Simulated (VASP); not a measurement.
# K (P6_3/mmc) in VASP: a series of runs

K is run at these levels: PBEsol+D4; tasks: single point.

Program: VASP 6.6.1. These are calculated values, not measurements. Logs are shortened: lines on timing, memory, paths and dates and some standing lists are left out, and cuts for length are marked.

### 1 The cell of the first run

Symmetry: P6_3/mmc, No. 194, hexagonal system. Conventional cell: a = 4.794 Å, b = 4.794 Å, c = 7.882 Å, α = 90.00°, β = 90.00°, γ = 120.00°.

This isn't the form of K at room conditions, which is bcc.

### 2 Single point, PBEsol+D4

File INCAR:

```
SYSTEM = K
ALGO = Normal
EDIFF = 1E-6
ENCUT = 500
GGA = PS
GGA_COMPAT = .False.
ISIF = 2
ISMEAR = -1
IVDW = 13
LASPH = .True.
LCHARG = .False.
LREAL = .False.
LWAVE = .False.
NBANDS = 16
NELM = 120
PREC = Accurate
SIGMA = 0.15
```

File KPOINTS:

```
k-points
0
Gamma
  7 7 4
  0 0 0
```

File POSCAR:

```
K
1.0
    4.7939359857      0.0000000000      0.0000000000
   -2.3969679928      4.1516703515      0.0000000000
    0.0000000000      0.0000000000      7.8818269459
K
2
Direct
    0.3333333333      0.6666666667      0.2500000000
    0.6666666667      0.3333333333      0.7500000000
```

Potentials or basis: VASP PAW PBE potentials, release 64 (K_sv).

Started as:

```sh
cat potpaw_PBE.64/K_sv/POTCAR > POTCAR
mpirun -np 1 vasp_std > vasp.out
```

OUTCAR:

```text
SYSTEM = K
   EDIFF = 1E-6
   ENCUT = 500
   GGA = PS
   ISIF = 2
   ISMEAR = -1
   IVDW = 13
   LASPH = .True.
   LREAL = .False.
   NELM = 120
   PREC = Accurate

 ion  position               nearest neighbor table
   1  0.333  0.667  0.250-
   2  0.667  0.333  0.750-

  LATTYP: Found a hexagonal cell.
 ALAT       =     4.7939359857
 C/A-ratio  =     1.6441243624

  Lattice vectors:

 A1 = (   4.7939359857,   0.0000000000,   0.0000000000)
 A2 = (  -2.3969679928,   4.1516703515,   0.0000000000)
 A3 = (   0.0000000000,   0.0000000000,   7.8818269459)

Analysis of symmetry for initial positions (statically):
=====================================================================
 Subroutine PRICEL returns:
 Original cell was already a primitive cell.

 Routine SETGRP: Setting up the symmetry group for a
 hexagonal supercell.

 Subroutine GETGRP returns: Found 24 space group operations
 (whereof 12 operations were pure point group operations)
 out of a pool of 24 trial point group operations.

The static configuration has the point symmetry D_3d.
 The point group associated with its full space group is D_6h.

Analysis of symmetry for dynamics (positions and initial velocities):
=====================================================================
 Subroutine PRICEL returns:
 Original cell was already a primitive cell.

 Routine SETGRP: Setting up the symmetry group for a
 hexagonal supercell.

 Subroutine GETGRP returns: Found 24 space group operations
 (whereof 12 operations were pure point group operations)
 out of a pool of 24 trial point group operations.

The dynamic configuration has the point symmetry D_3d.
 The point group associated with its full space group is D_6h.

 Subroutine INISYM returns: Found 24 space group operations
 (whereof 12 operations are pure point group operations),
 and found     1 'primitive' translations

----------------------------------------------------------------------------------------

                                     Primitive cell

  volume of cell :     156.8708

  direct lattice vectors                    reciprocal lattice vectors
     4.793935986  0.000000000  0.000000000     0.208596861  0.120433454  0.000000000
    -2.396967993  4.151670351  0.000000000     0.000000000  0.240866908  0.000000000
     0.000000000  0.000000000  7.881826946     0.000000000  0.000000000  0.126874138

  length of vectors
     4.793935986  4.793935989  7.881826946     0.240866908  0.240866908  0.126874138

  position of ions in fractional coordinates (direct lattice)
     0.333333333  0.666666667  0.250000000
     0.666666667  0.333333333  0.750000000

  ion indices of the primitive-cell ions
   primitive index   ion index
                 1           1
                 2           2

----------------------------------------------------------------------------------------

 KPOINTS: k-points

Automatic generation of k-mesh.
 Grid dimensions read from file:
 generate k-points for:    7    7    4

 Generating k-lattice:

  Cartesian coordinates                     Fractional coordinates (reciprocal lattice)
     0.029799552  0.017204779  0.000000000     0.142857143  0.000000000  0.000000000
     0.000000000  0.034409558  0.000000000     0.000000000  0.142857143  0.000000000
     0.000000000  0.000000000  0.031718535     0.000000000  0.000000000  0.250000000

  Length of vectors
     0.034409558  0.034409558  0.031718535

  Shift w.r.t. Gamma in fractional coordinates (k-lattice)
     0.000000000  0.000000000  0.000000000

 Subroutine IBZKPT returns following result:
 ===========================================

 Found     24 irreducible k-points:

 Following reciprocal coordinates:
            Coordinates               Weight
  0.000000  0.000000  0.000000      1.000000
  0.142857  0.000000  0.000000      6.000000
  0.285714  0.000000  0.000000      6.000000
  0.428571  0.000000  0.000000      6.000000
  0.142857  0.142857  0.000000      6.000000
  0.285714  0.142857  0.000000     12.000000
[... 16 lines left out ...]
  0.428571  0.142857  0.500000      6.000000
  0.285714  0.285714  0.500000      6.000000
   k-points           NKPTS =     24   k-points in BZ     NKDIM =     24   number of bands    NBANDS=     16
   number of dos      NEDOS =    301   number of ions     NIONS =      2
   total plane-waves  NPLWV =  77760
   dimension x,y,z NGX =    36 NGY =   36 NGZ =   60
   dimension x,y,z NGXF=    72 NGYF=   72 NGZF=  120
   ions per type =               2
   NGX,Y,Z   is equivalent  to a cutoff of  12.48, 12.48, 12.66 a.u.
   NGXF,Y,Z  is equivalent  to a cutoff of  24.97, 24.97, 25.31 a.u.
 SYSTEM =  K
   PREC   = accura    normal or accurate (medium, high low for compatibility)
   ISTART =      0    job   : 0-new  1-cont  2-samecut
   ICHARG =      2    charge: 1-file 2-atom 10-const
   ISPIN  =      1    spin polarized calculation?
   LNONCOLLINEAR =      F non collinear calculations
   LSORBIT =      F    spin-orbit coupling
   LASPH  =      T    aspherical Exc in radial PAW
   ENCUT  =  500.0 eV  36.75 Ry    6.06 a.u.   8.74  8.74 14.37*2*pi/ulx,y,z
   NELM   =    120;   NELMIN=  2; NELMDL= -5     # of ELM steps
   EDIFF  = 0.1E-05   stopping-criterion for ELM
   LREAL  =      F    real-space projection
[... 7 lines left out ...]
   TEBEG  =    0.0;   TEEND  =   0.0 temperature during run
   PSTRESS=    0.0 pullay stress
   NELECT =      18.0000    total number of electrons
   NUPDOWN=      -1.0000    fix difference up-down
   EMIN   =  10.00;   EMAX   =-10.00  energy-range for DOS
   EFERMI =   0.00;   METHOD = LEGACY
   ISMEAR =    -1;   SIGMA  =   0.15  broadening in eV -4-tet -1-fermi 0-gaus
   EFERMI_NEDOS =   21; number of points for ismear=-14 and -15
   IALGO  =     38    algorithm
   IMIX   =      4    mixing-type and parameters
     AMIX     =   0.40;   BMIX     =  1.00
     AMIX_MAG =   1.60;   BMIX_MAG =  1.00
  volume/ion in A,a.u.               =      78.44       529.31
  Fermi-wavevector in a.u.,A,eV,Ry     =   0.795521  1.503317  8.610498  0.632854
  Thomas-Fermi vector in A             =   1.901865
   LORBIT       =      0    0 simple, 1 ext, 2 COOP (PROOUT), +10 PAW based schemes
   GGA     = PS    functional components
   LHFCALC =     F    Hartree Fock is set to
   AEXX    =    0.0000 exact exchange contribution
   IVDW    =    13    specifies the selected vdW correction
   LEPSILON=     F    determine dielectric tensor
   LRPA    =     F    only Hartree local field effects (RPA)
 non-spin polarized calculation
  energy-cutoff  :      500.00
  volume of cell :      156.87
 maximum number of plane-waves:      4014
 NGX is ok and might be reduce to    36

 number of electron      18.0000001 magnetization

 Free energy of the ion-electron system (eV)
  ---------------------------------------------------
  ext. energy  EPLUGINS =         0.00000000
  ---------------------------------------------------
  free energy    TOTEN  =        -2.31425267 eV

  energy without entropy =       -2.19933462  energy(sigma->0) =       -2.25679364

 E-fermi :  -0.3018     XC(G=0):  -5.5382

 val. band max:       -0.3743788691   @ k =   0.1429   0.1429   0.2500
 cond. band min:      -0.2074608745   @ k =   0.2857   0.0000   0.2500
 fundamental gap:      0.1669179946
 Fermi energy:        -0.3018122048

 k-point     1 :       0.0000    0.0000    0.0000
  band No.  band energies     occupation
      1     -32.3292      2.00000
      2     -32.3266      2.00000
      3     -15.8955      2.00000
      4     -15.8510      2.00000
      5     -15.8510      2.00000
      6     -15.8437      2.00000
[... 8 lines left out ...]
     15       4.1124      0.00000
     16       4.1124      0.00000

 k-point     2 :       0.1429    0.0000    0.0000
  band No.  band energies     occupation
      1     -32.3287      2.00000
      2     -32.3263      2.00000
      3     -15.8921      2.00000
      4     -15.8587      2.00000
      5     -15.8534      2.00000
      6     -15.8517      2.00000
[... 8 lines left out ...]
     15       4.0560      0.00000
     16       4.0844      0.00000

 k-point     3 :       0.2857    0.0000    0.0000
  band No.  band energies     occupation
      1     -32.3276      2.00000
      2     -32.3258      2.00000
      3     -15.8835      2.00000
      4     -15.8763      2.00000
      5     -15.8692      2.00000
      6     -15.8587      2.00000
[... 8 lines left out ...]
     15       3.9239      0.00000
     16       4.0800      0.00000

 k-point     4 :       0.4286    0.0000    0.0000
  band No.  band energies     occupation
      1     -32.3266      2.00000
      2     -32.3256      2.00000
      3     -15.8906      2.00000
      4     -15.8829      2.00000
      5     -15.8742      2.00000
      6     -15.8628      2.00000
[... 8 lines left out ...]
     15       3.6925      0.00000
     16       4.3709      0.00000

 k-point     5 :       0.1429    0.1429    0.0000
  band No.  band energies     occupation
      1     -32.3279      2.00000
      2     -32.3259      2.00000
      3     -15.8861      2.00000
      4     -15.8689      2.00000
      5     -15.8663      2.00000
      6     -15.8560      2.00000
[... 8 lines left out ...]
     15       3.7384      0.00000
     16       4.1324      0.00000

 k-point     6 :       0.2857    0.1429    0.0000
  band No.  band energies     occupation
      1     -32.3268      2.00000
      2     -32.3256      2.00000
      3     -15.8834      2.00000
      4     -15.8781      2.00000
      5     -15.8767      2.00000
      6     -15.8637      2.00000
[... 8 lines left out ...]
     15       3.3246      0.00000
     16       3.8962      0.00000
[... 267 lines left out ...]
 k-point    21 :       0.1429    0.1429    0.5000
  band No.  band energies     occupation
      1     -32.3269      2.00000
      2     -32.3269      2.00000
      3     -15.8766      2.00000
      4     -15.8766      2.00000
      5     -15.8577      2.00000
      6     -15.8577      2.00000
[... 8 lines left out ...]
     15       3.7624      0.00000
     16       3.7624      0.00000

 k-point    22 :       0.2857    0.1429    0.5000
  band No.  band energies     occupation
      1     -32.3262      2.00000
      2     -32.3262      2.00000
      3     -15.8873      2.00000
      4     -15.8873      2.00000
      5     -15.8625      2.00000
      6     -15.8625      2.00000
[... 8 lines left out ...]
     15       3.7077      0.00000
     16       3.7077      0.00000

 k-point    23 :       0.4286    0.1429    0.5000
  band No.  band energies     occupation
      1     -32.3259      2.00000
      2     -32.3259      2.00000
      3     -15.8925      2.00000
      4     -15.8925      2.00000
      5     -15.8650      2.00000
      6     -15.8650      2.00000
[... 8 lines left out ...]
     15       3.8111      0.00000
     16       3.8111      0.00000

 k-point    24 :       0.2857    0.2857    0.5000
  band No.  band energies     occupation
      1     -32.3258      2.00000
      2     -32.3258      2.00000
      3     -15.8876      2.00000
      4     -15.8876      2.00000
      5     -15.8726      2.00000
      6     -15.8726      2.00000
[... 8 lines left out ...]
     15       3.8969      0.00000
     16       3.8969      0.00000

------------------------ aborting loop because EDIFF is reached ----------------------------------------

  DFT-D4 for vdW energy calculation

  Edisp (eV):   -0.07278

  FORCE on cell =-STRESS in cart. coord.  units (eV):
  Direction    XX          YY          ZZ          XY          YZ          ZX
  --------------------------------------------------------------------------------------
  -------------------------------------------------------------------------------------
  Total      -0.35781    -0.35781    -0.34857    -0.00000     0.00000     0.00000
  in kB      -3.65440    -3.65440    -3.56008    -0.00000     0.00000     0.00000
  external pressure =       -3.62 kB  Pullay stress =        0.00 kB

 VOLUME and BASIS-vectors are now :
 -----------------------------------------------------------------------------
  energy-cutoff  :      500.00
  volume of cell :      156.87
      direct lattice vectors                 reciprocal lattice vectors
     4.793935986  0.000000000  0.000000000     0.208596861  0.120433454  0.000000000
    -2.396967993  4.151670351  0.000000000     0.000000000  0.240866908  0.000000000
     0.000000000  0.000000000  7.881826946     0.000000000  0.000000000  0.126874138

 POSITION                                       TOTAL-FORCE (eV/Angst)
 -----------------------------------------------------------------------------------
     -0.00000      2.76778      1.97046         0.000000      0.000000      0.000000
      2.39697      1.38389      5.91137        -0.000000      0.000000     -0.000000
 -----------------------------------------------------------------------------------
    total drift:                               -0.000000      0.000000     -0.000000

  FREE ENERGIE OF THE ION-ELECTRON SYSTEM (eV)
  ---------------------------------------------------
  free  energy   TOTEN  =        -2.3870301548 eV

  energy  without entropy=       -2.2721121071  energy(sigma->0) =       -2.32957113
```

Wall time 42 s (1 thread of Intel Xeon 8481C, shared host); peak memory 0.26 GiB.

What came out:

```
Free energy                : -2.3870 eV
Pressure                   : -0.4 GPa
Band gap on the k mesh     : zero (bands 9 and 10 overlap by 2.17 eV)
Dispersion energy per atom : -0.036 eV
```

Caveat: the PAW data sets were made with another functional, which shifts forces and pressure a little.

(Continued in part 2 of 2.)

The gap in the log of VASP goes by the Fermi energy; the results here count the filled bands.